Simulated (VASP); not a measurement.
# Zr12HCO in VASP: notebook

The runs below take Zr12HCO through single point, with PBE+D3(BJ).

Program: VASP 6.6.1. These are calculated values, not measurements. Logs are shortened: lines on timing, memory, paths and dates and some standing lists are left out, and cuts for length are marked.

### 1 The cell of the first run

The cell holds a slab with vacuum, 15 atoms: a = 6.460 Å, b = 6.460 Å, c = 20.145 Å, α = 90.00°, β = 90.00°, γ = 60.00°.

### 2 Single point, PBE+D3(BJ)

File INCAR:

```
SYSTEM = Zr12HCO
PREC = Accurate
ENCUT = 520
EDIFF = 1E-6
ISMEAR = -1
SIGMA = 0.05
LREAL = Auto
LASPH = .True.
NELM = 100
ALGO = Normal
ISIF = 2
LWAVE = .False.
LCHARG = .True.
GGA = PE
IVDW = 12
LELF = .True.
LVHAR = .True.
NBANDS = 90
```

File KPOINTS:

```
Automatic mesh
0
Gamma
  3 3 1
  0 0 0
```

File POSCAR:

```
Zr12HCO
1.0
    6.4600000000      0.0000000000      0.0000000000
    3.2300000000      5.5945240000      0.0000000000
    0.0000000000      0.0000000000     20.1453900000
Zr C H O
12 1 1 1
Direct
    0.0000000000      0.0000000000      0.0496391482
    0.5000000000      0.0000000000      0.0496391482
   -0.0000033962      0.5000067924      0.0496391482
    0.4999966038      0.5000067924      0.0496391482
   -0.1660395836      0.3316457307      0.1751864819
    0.3336295639      0.3327718319      0.1758566104
   -0.1671082729      0.8336902299      0.1749631057
    0.3319072137      0.8346375849      0.1745213173
    0.0002229630     -0.0007864834      0.2997261408
    0.5024391981     -0.0030208111      0.2994531255
   -0.0029191362      0.5036710898      0.2995524038
    0.5016910485      0.5016333829      0.3081747238
    0.5286365922      0.4586091685      0.4354097885
    0.5796249645      0.6306881515      0.4408552031
    0.5109831947      0.3968880999      0.4915913765
```

Potentials or basis: VASP PAW PBE potentials, release 64 (Zr_sv, C, H, O).

On the command line:

```sh
$ cat potpaw_PBE.64/Zr_sv/POTCAR potpaw_PBE.64/C/POTCAR potpaw_PBE.64/H/POTCAR potpaw_PBE.64/O/POTCAR > POTCAR
$ mpirun -np 1 vasp_std > vasp.out
```

OUTCAR:

```text
SYSTEM = Zr12HCO
   PREC = Accurate
   ENCUT = 520
   EDIFF = 1E-6
   ISMEAR = -1
   LREAL = Auto
   LASPH = .True.
   NELM = 100
   ISIF = 2
   GGA = PE
   IVDW = 12
 IVDW          = 12

 ion  position               nearest neighbor table
   1  0.000  0.000  0.050-   8 3.13   5 3.14   7 3.14   4 3.23   3 3.23   2 3.23   2 3.23   4 3.23
                             3 3.23
   2  0.500  0.000  0.050-   8 3.13   7 3.14   6 3.15   4 3.23   3 3.23   1 3.23   1 3.23   3 3.23
                             4 3.23
   3  1.000  0.500  0.050-   7 3.14   5 3.15   6 3.15   2 3.23   1 3.23   4 3.23   4 3.23   1 3.23
                             2 3.23
   4  0.500  0.500  0.050-   8 3.14   5 3.14   6 3.15   2 3.23   1 3.23   3 3.23   3 3.23   2 3.23
                             1 3.23
   5  0.834  0.332  0.175-   9 3.12  11 3.13   1 3.14   4 3.14   3 3.15   8 3.21   7 3.22   6 3.23
                             6 3.23   7 3.24   8 3.25  12 3.26
   6  0.334  0.333  0.176-  10 3.12  11 3.12   2 3.15   4 3.15   3 3.15   8 3.22   7 3.22   5 3.23
                             5 3.23   7 3.24   8 3.24  12 3.26
   7  0.833  0.834  0.175-  10 3.12  11 3.12   9 3.13   2 3.14   1 3.14   3 3.14   5 3.22   6 3.22
                             8 3.23   8 3.23   6 3.24   5 3.24
   8  0.332  0.835  0.175-   1 3.13  10 3.13   9 3.13   2 3.13   4 3.14   5 3.21   6 3.22   7 3.23
                             7 3.23   6 3.24   5 3.25  12 3.27
   9  0.000  0.999  0.300-   5 3.12   7 3.13   8 3.13  11 3.21  10 3.22  12 3.23  10 3.24  12 3.24
                            11 3.25
  10  0.502  0.997  0.299-   7 3.12   6 3.12   8 3.13  11 3.19  12 3.21   9 3.22   9 3.24  12 3.26
                            11 3.27
  11  0.997  0.504  0.300-   7 3.12   6 3.12   5 3.13  10 3.19   9 3.21  12 3.21   9 3.25  12 3.26
                            10 3.27
  12  0.502  0.502  0.308-  13 2.57  10 3.21  11 3.21   9 3.23   9 3.24  11 3.26   5 3.26  10 3.26
                             6 3.26   8 3.27
  13  0.529  0.459  0.435-  15 1.22  14 1.31  12 2.57
  14  0.580  0.631  0.441-  13 1.31
  15  0.511  0.397  0.492-  13 1.22

  LATTYP: Found a hexagonal cell.
 ALAT       =     6.4599999061
 C/A-ratio  =     3.1184814695

  Lattice vectors:

 A1 = (  -3.2300000000,  -5.5945240000,   0.0000000000)
 A2 = (   6.4600000000,   0.0000000000,   0.0000000000)
 A3 = (   0.0000000000,   0.0000000000,  20.1453900000)

Analysis of symmetry for initial positions (statically):
=====================================================================
 Subroutine PRICEL returns:
 Original cell was already a primitive cell.

 Routine SETGRP: Setting up the symmetry group for a
[... 143 lines left out ...]
   IALGO  =     38    algorithm
   IMIX   =      4    mixing-type and parameters
     AMIX     =   0.40;   BMIX     =  1.00
     AMIX_MAG =   1.60;   BMIX_MAG =  1.00
  volume/ion in A,a.u.               =      48.54       327.55
  Fermi-wavevector in a.u.,A,eV,Ry     =   0.977526  1.847256 13.001141  0.955557
  Thomas-Fermi vector in A             =   2.108230
   LORBIT       =      0    0 simple, 1 ext, 2 COOP (PROOUT), +10 PAW based schemes
   GGA     = PE    functional components
   LHFCALC =     F    Hartree Fock is set to
   AEXX    =    0.0000 exact exchange contribution
   IVDW    =    12    specifies the selected vdW correction
   LEPSILON=     F    determine dielectric tensor
   LRPA    =     F    only Hartree local field effects (RPA)
 non-spin polarized calculation
  energy-cutoff  :      520.00
  volume of cell :      728.07
 maximum number of plane-waves:     19611
   NGX = 25   NGY = 25   NGZ = 75

 number of electron     155.0000006 magnetization

 Free energy of the ion-electron system (eV)
  ---------------------------------------------------
  ext. energy  EPLUGINS =         0.00000000
  ---------------------------------------------------
  free energy    TOTEN  =      -113.35621223 eV

  energy without entropy =     -113.19013144  energy(sigma->0) =     -113.27317183

 E-fermi :   0.9293     XC(G=0):  -5.6119

 val. band max:        0.9072286940   @ k =   0.0000   0.3333   0.0000
 cond. band min:       0.9575518722   @ k =   0.3333   0.3333   0.0000
 fundamental gap:      0.0503231782
 Fermi energy:         0.9292999355

 k-point     1 :       0.0000    0.0000    0.0000
  band No.  band energies     occupation
      1     -48.0692      2.00000
      2     -48.0571      2.00000
      3     -47.9898      2.00000
      4     -47.9794      2.00000
      5     -47.9757      2.00000
      6     -47.9685      2.00000
[... 449 lines left out ...]
     88       1.4978      0.00002
     89       1.7482      0.00000
 [bands above 89 left out]

------------------------ aborting loop because EDIFF is reached ----------------------------------------

 Edisp (eV)   -4.50771

 E8    (eV) :    -2.3640

  FORCE on cell =-STRESS in cart. coord.  units (eV):
  Direction    XX          YY          ZZ          XY          YZ          ZX
  --------------------------------------------------------------------------------------
  -------------------------------------------------------------------------------------
  Total     -15.31111   -15.10491   -11.48390    -0.54607    -0.33090    -0.66701
  in kB     -33.69349   -33.23972   -25.27135    -1.20168    -0.72817    -1.46782
  external pressure =      -30.73 kB  Pullay stress =        0.00 kB

 VOLUME and BASIS-vectors are now :
 -----------------------------------------------------------------------------
  energy-cutoff  :      520.00
  volume of cell :      728.07
      direct lattice vectors                 reciprocal lattice vectors
     6.460000000  0.000000000  0.000000000     0.154798762 -0.089373108  0.000000000
     3.230000000  5.594524000  0.000000000     0.000000000  0.178746217  0.000000000
     0.000000000  0.000000000 20.145390000     0.000000000  0.000000000  0.049639148

 POSITION                                       TOTAL-FORCE (eV/Angst)
 -----------------------------------------------------------------------------------
      0.00000      0.00000      1.00000         0.025654     -0.001519      0.239027
      3.23000      0.00000      1.00000         0.031038      0.039667      0.238156
      8.07500      2.79730      1.00000         0.066289     -0.000863      0.270584
      4.84500      2.79730      1.00000        -0.028626      0.003626      0.375061
      6.45860      1.85540      3.52920        -0.014584      0.009976     -0.058089
      3.23010      1.86170      3.54270        -0.074540     -0.073844     -0.240927
      8.07330      4.66410      3.52470        -0.118386     -0.023091     -0.254782
      4.84000      4.66940      3.51580         0.024972      0.029289     -0.158690
      3.22890      5.59012      6.03810        -0.008225      0.043086     -0.071404
      6.46600      5.57762      6.03260         0.101202      0.107665      0.252802
      8.06800      2.81780      6.03460         0.158639      0.016937      0.091246
      4.86120      2.80640      6.20830         0.134087     -0.026263      1.263344
      4.89630      2.56570      8.77150         0.313604      0.548100      1.085259
      5.78150      3.52840      8.88120        -0.809607     -0.810572     -1.172037
      4.58290      2.22040      9.90330         0.198483      0.137807     -1.859550
 -----------------------------------------------------------------------------------
    total drift:                               -0.003713     -0.002319      0.011683

  FREE ENERGIE OF THE ION-ELECTRON SYSTEM (eV)
  ---------------------------------------------------
  free  energy   TOTEN  =      -117.8639271126 eV

  energy  without entropy=     -117.6978463262  energy(sigma->0) =     -117.78088672
```

stdout:

```text
POSCAR found type information on POSCAR ZrC H O
 POSCAR found :  4 types and      15 ions
 scaLAPACK will be used
 LDA part: xc-table for (Slater+PW92), standard interpolation
 POSCAR, INCAR and KPOINTS ok, starting setup
 FFT: planning ... GRIDC
 FFT: planning ... GRID_SOFT
 FFT: planning ... GRID
 WAVECAR not read
 entering main loop
```

Run time: 9.5 min. Hardware: 1 thread of AMD EPYC 9R45 (Zen 5), shared host; peak memory 0.79 GiB.

What came out:

| Property | Result |
| --- | --- |
| Free energy | -117.8639 eV |
| Largest force | 1.875 eV/Å |
| Band gap on the k mesh | zero (an odd number of electrons rules out a gap without spin polarisation) |
| Dispersion energy per atom | -0.301 eV |

Forces in eV/Å, atoms in the order of the input:
```
Zr   0.026 -0.002  0.239
Zr   0.031  0.040  0.238
Zr   0.066 -0.001  0.271
Zr  -0.029  0.004  0.375
Zr  -0.015  0.010 -0.058
Zr  -0.075 -0.074 -0.241
Zr  -0.118 -0.023 -0.255
Zr   0.025  0.029 -0.159
Zr  -0.008  0.043 -0.071
Zr   0.101  0.108  0.253
Zr   0.159  0.017  0.091
Zr   0.134 -0.026  1.263
C    0.314  0.548  1.085
H   -0.810 -0.811 -1.172
O    0.198  0.138 -1.860
```

Caveat: the k points lie up to 0.37 Å⁻¹ apart, too coarse for converged energies and pressures of a metal; there is no dipole correction, which matters where the two faces differ.

(Continued in part 2 of 2.)

The gap in the log of VASP goes by the Fermi energy; the results here count the filled bands.